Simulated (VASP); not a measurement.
# HfMo (Cmmm) in VASP: notebook, part 2 of 2

VASP 6.6.1. Earlier steps stand in the parts before.

### 3 Relaxation of cell and atoms, PBE

INCAR reads:

```
PREC = Accurate
ENCUT = 600
EDIFF = 1E-6
ISMEAR = -1
SIGMA = 0.05
LREAL = False
LASPH = True
NELM = 60
ALGO = Normal
ISIF = 3
LWAVE = False
LCHARG = False
GGA = PE
IBRION = 2
NSW = 60
EDIFFG = -0.01
```

KPOINTS reads:

```
regular mesh
0
Gamma
  10 10 6
```

POSCAR reads:

```
HfMo
1.0
    1.6712035000     -2.4724670000      0.0000000000
    1.6712035000      2.4724670000      0.0000000000
    0.0000000000      0.0000000000      4.4470110000
Hf Mo
1 1
Direct
    0.0000000000      0.0000000000      0.0000000000
    0.5000000000      0.5000000000      0.5000000000
```

Potentials or basis: VASP PAW PBE potentials, release 64 (Hf_pv, Mo_sv).

Started as:

```console
> cat potpaw_PBE.64/Hf_pv/POTCAR potpaw_PBE.64/Mo_sv/POTCAR > POTCAR
> mpirun -np 1 vasp_std > vasp.out
```

OUTCAR:

```text
PREC = Accurate
   ENCUT = 600
   EDIFF = 1E-6
   ISMEAR = -1
   LREAL = False
   LASPH = True
   NELM = 60
   ISIF = 3
   GGA = PE
   IBRION = 2
   NSW = 60
   EDIFFG = -0.01

 ion  position               nearest neighbor table
   1  0.000  0.000  0.000-   2 2.78   2 2.78   2 2.78   2 2.78   2 3.33   2 3.33   2 3.33   2 3.33

   2  0.500  0.500  0.500-   1 2.78   1 2.78   1 2.78   1 2.78   1 3.33   1 3.33   1 3.33   1 3.33

  LATTYP: Found a base centered orthorhombic cell.
 ALAT       =     3.3424070000
 B/A-ratio  =     1.4794529810
 C/A-ratio  =     1.3304815960

  Lattice vectors:

 A1 = (   1.6712035000,  -2.4724670000,   0.0000000000)
 A2 = (   1.6712035000,   2.4724670000,   0.0000000000)
 A3 = (   0.0000000000,   0.0000000000,   4.4470110000)

Analysis of symmetry for initial positions (statically):
=====================================================================
 Subroutine PRICEL returns:
 Original cell was already a primitive cell.

 Routine SETGRP: Setting up the symmetry group for a
 base centered orthorhombic supercell.

 Subroutine GETGRP returns: Found  8 space group operations
 (whereof  8 operations were pure point group operations)
 out of a pool of  8 trial point group operations.

[... 170 lines left out ...]
  Total        0.1295484     -0.2412417     -0.0225788      0.0000000      0.0000000      0.0000000
  in kB        5.6478666    -10.5173178     -0.9843587      0.0000000      0.0000000      0.0000000
  external PRESSURE =      -1.9512699 kB  Pullay stress =       0.0000000 kB
[... 167 lines left out ...]
--------------------------------------- Ionic step        6  -------------------------------------------

 number of electron      23.9999999 magnetization

 Free energy of the ion-electron system (eV)
  ---------------------------------------------------
  ext. energy  EPLUGINS =         0.00000000
  ---------------------------------------------------
  free energy    TOTEN  =       -20.70391500 eV

  energy without entropy =      -20.68634586  energy(sigma->0) =      -20.69513043

 E-fermi :   7.8408     XC(G=0): -12.3407

 val. band max:        7.8391392032   @ k =   0.5000   0.5000   0.5000
 cond. band min:       7.8525826853   @ k =   0.1000   0.0000   0.5000
 fundamental gap:      0.0134434821
 Fermi energy:         7.8407969004

 k-point     1 :       0.0000    0.0000    0.0000
  band No.  band energies     occupation
      1     -52.4649      2.00000
      2     -26.6381      2.00000
      3     -26.3652      2.00000
      4     -26.2850      2.00000
      5     -21.9024      2.00000
      6     -21.6880      2.00000
[... 433 lines left out ...]
      3     -26.5885      2.00000
      4     -26.4928      2.00000
      5     -22.3614      2.00000
      6     -22.1149      2.00000
[... 8 lines left out ...]
     15      11.6356      0.00000
     16      12.4857      0.00000

 [... further k-points ...]

------------------------ aborting loop because EDIFF is reached ----------------------------------------

  FORCE on cell =-STRESS in cart. coord.  units (eV):
  Direction    XX          YY          ZZ          XY          YZ          ZX
  --------------------------------------------------------------------------------------
  -------------------------------------------------------------------------------------
  Total        0.0028309     -0.0073854     -0.0195857     -0.0000000      0.0000000      0.0000000
  in kB        0.1235614     -0.3223592     -0.8548766     -0.0000000      0.0000000      0.0000000
  external PRESSURE =      -0.3512248 kB  Pullay stress =       0.0000000 kB
[... 17 lines left out ...]
  FREE ENERGIE OF THE ION-ELECTRON SYSTEM (eV)
  ---------------------------------------------------
  free  energy   TOTEN  =       -20.7039149966 eV

  energy  without entropy=      -20.6863458615  energy(sigma->0) =      -20.69513043

 reached required accuracy - stopping structural energy minimisation
```

OSZICAR:

```text
N       E                     dE             d eps       ncg     rms          rms(c)
DAV:   1     0.183092592892E+03    0.18309E+03   -0.16107E+04  3984   0.167E+03
DAV:   2    -0.177035684253E+02   -0.20080E+03   -0.19936E+03  4952   0.420E+02
DAV:   3    -0.215641940130E+02   -0.38606E+01   -0.37771E+01  5352   0.514E+01
[... 46 lines left out ...]
       N       E                     dE             d eps       ncg     rms          rms(c)
DAV:   1    -0.207039228906E+02   -0.85622E-05   -0.23766E-04  3984   0.157E-01    0.374E-02
DAV:   2    -0.207039189967E+02    0.38940E-05   -0.88412E-05  4944   0.532E-02    0.302E-02
DAV:   3    -0.207039153884E+02    0.36083E-05   -0.32931E-05  5088   0.215E-02    0.539E-03
DAV:   4    -0.207039149966E+02    0.39180E-06   -0.26907E-06  3096   0.124E-02
   6 F= -.20703915E+02 E0= -.20695130E+02  d E =-.199040E-03
```

Wall time 5.6 min (1 thread of AMD EPYC 7R13, shared host); peak memory 0.24 GiB.

What came out:

```yaml
Free_energy: -20.7039 eV
Relaxed_volume: 18.35 Å³/atom
Relaxed_cell: a = 2.974 Å, b = 2.974 Å, c = 4.449 Å, α = 90.00°, β = 90.00°, γ = 111.14°
Space_group_after_relaxing_to_0.1_Å: Cmmm (No. 65)
Energy_gained_by_relaxing: 0.7 meV/atom
Ionic_steps: 6
Pressure_after_relaxing: 0.0 GPa
Band_gap_on_the_k_mesh: zero (bands 12 and 13 overlap by 2.53 eV)
```

Stress tensor (GPa, compression positive):
```
 0.01  0.00  0.00
 0.00 -0.03  0.00
 0.00  0.00 -0.09
```

Step by step:
| step | energy change (eV) | largest force (eV/Å) | pressure (GPa) | volume (Å³) |
| --- | --- | --- | --- | --- |
| 1 | 0.0000 | 0.0000 | -0.20 | 36.75 |
| 2 | -0.0012 | 0.0000 | 0.31 | 36.63 |
| 3 | -0.0012 | 0.0000 | 0.42 | 36.60 |
| 4 | -0.0012 | 0.0000 | -0.52 | 36.82 |
| 5 | -0.0014 | 0.0000 | -0.05 | 36.71 |
| 6 | -0.0014 | 0.0000 | -0.04 | 36.71 |

Final structure:
```xyz
2
Lattice="1.6815 -2.4533 0.0000 1.6815 2.4533 0.0000 0.0000 0.0000 4.4490" Properties=species:S:1:pos:R:3 pbc="T T T"
Hf    0.0000    0.0000    0.0000
Mo    1.6815    0.0000    2.2245
```

Caveat: spin-orbit coupling is left out, which moves the levels of the heavy elements.

### 4 Relaxation of cell and atoms, PBE, target pressure 2 GPa, at which the enthalpy is minimised

INCAR reads:

```
SYSTEM = HfMo
PREC = Accurate ; ENCUT = 600
EDIFF = 1E-6 ; ISMEAR = -1
SIGMA = 0.05 ; LREAL = .False.
LASPH = .True. ; NELM = 80
ALGO = Normal ; ISIF = 3
LWAVE = .False. ; LCHARG = .False.
GGA = PE ; IBRION = 2
NSW = 60 ; EDIFFG = -0.01
PSTRESS = 20.0
```

KPOINTS reads:

```
regular mesh
0
Gamma
  10 10 6
  0 0 0
```

POSCAR is that of step 3.

Started as:

```console
> cat potpaw_PBE.64/Hf_pv/POTCAR potpaw_PBE.64/Mo_sv/POTCAR > POTCAR
> mpirun -np 1 vasp_std > vasp.out
```

Wall time 5 min (1 thread of AMD EPYC 7R13, shared host); peak memory 0.24 GiB.

Results (log left out):

* Free energy: -20.7010 eV
* Relaxed volume: 18.12 Å³/atom
* Relaxed cell: a = 2.960 Å, b = 2.960 Å, c = 4.435 Å, α = 90.00°, β = 90.00°, γ = 111.14°
* Space group after relaxing (to 0.1 Å): Cmmm (No. 65)
* Energy change on relaxing (the run minimises the enthalpy): +0.7 meV/atom
* Ionic steps: 5
* Pressure after relaxing: 2.0 GPa
* Band gap on the k mesh: zero (bands 12 and 13 overlap by 2.59 eV)

Stress tensor (GPa, compression positive):
```
2.08 0.00 0.00
0.00 2.07 0.00
0.00 0.00 2.00
```

Step by step:
| step | energy change (eV) | largest force (eV/Å) | pressure (GPa) | volume (Å³) |
| --- | --- | --- | --- | --- |
| 1 | 0.0000 | 0.0000 | -0.20 | 36.75 |
| 2 | 0.0219 | 0.0000 | 6.02 | 35.43 |
| 3 | 0.0026 | 0.0000 | 2.16 | 36.22 |
| 4 | 0.0017 | 0.0000 | 2.10 | 36.23 |
| 5 | 0.0015 | 0.0000 | 2.05 | 36.24 |

Final structure:
```yaml
crystal:
  lattice:
    - [1.67349, -2.44127, 0.00000]
    - [1.67349, 2.44127, 0.00000]
    - [0.00000, 0.00000, 4.43527]
  atoms:
    - { symbol: Hf, position: [0.00000, 0.00000, 0.00000] }
    - { symbol: Mo, position: [0.50000, 0.50000, 0.50000] }
```

Levels at points of the mesh, in eV from the Fermi level:
```csv
k point,band 10,band 11,band 12,band 13,band 14,band 15
"(0.00, 0.00, 0.00)",-1.75,-0.44,0.15,1.44,1.94,2.67
"(0.50, 0.00, 0.00)",-1.51,-1.01,-0.48,0.03,1.40,2.52
"(0.50, 0.50, 0.00)",-3.67,-2.00,1.25,3.61,3.83,4.98
"(0.00, 0.00, 0.50)",-1.18,-0.39,0.46,1.18,1.24,1.28
"(0.50, 0.00, 0.50)",-1.85,-1.37,1.78,1.97,2.28,2.56
"(0.50, 0.50, 0.50)",-2.23,-1.56,0.00,0.75,1.99,2.93
```

Caveat: the cell is relaxed towards a set pressure, so the run minimises the enthalpy, not the energy; spin-orbit coupling is left out, which moves the levels of the heavy elements.

### 5 Overview

| task | cell | cutoff (eV) | gap on the mesh (eV) | pressure (GPa) |
| --- | --- | --- | --- | --- |
| single point | a = 2.973, b = 2.973, c = 4.459 Å, angles 90.0, 90.0, 111.1°, 2 atoms | 520 | none | -0.3 |
| relaxation of cell and atoms | relaxed from a = 2.984, b = 2.984, c = 4.447 Å, angles 90.0, 90.0, 111.9°, 2 atoms | 600 | none | 0.0 |
| relaxation of cell and atoms | relaxed to 2 GPa from a = 2.984, b = 2.984, c = 4.447 Å, angles 90.0, 90.0, 111.9°, 2 atoms | 600 | none | 2.0 |

Alike in all rows: level PBE; potentials or basis VASP PAW PBE potentials, release 64 (Hf_pv, Mo_sv); no spin polarisation; k mesh 10 × 10 × 6; smearing fermi-dirac 0.05 eV.

Caveats: spin-orbit coupling is left out, which moves the levels of the heavy elements; the cell is relaxed towards a set pressure, so the run minimises the enthalpy, not the energy (at least some runs).

Absolute energies hang on the potentials; compare differences alone.
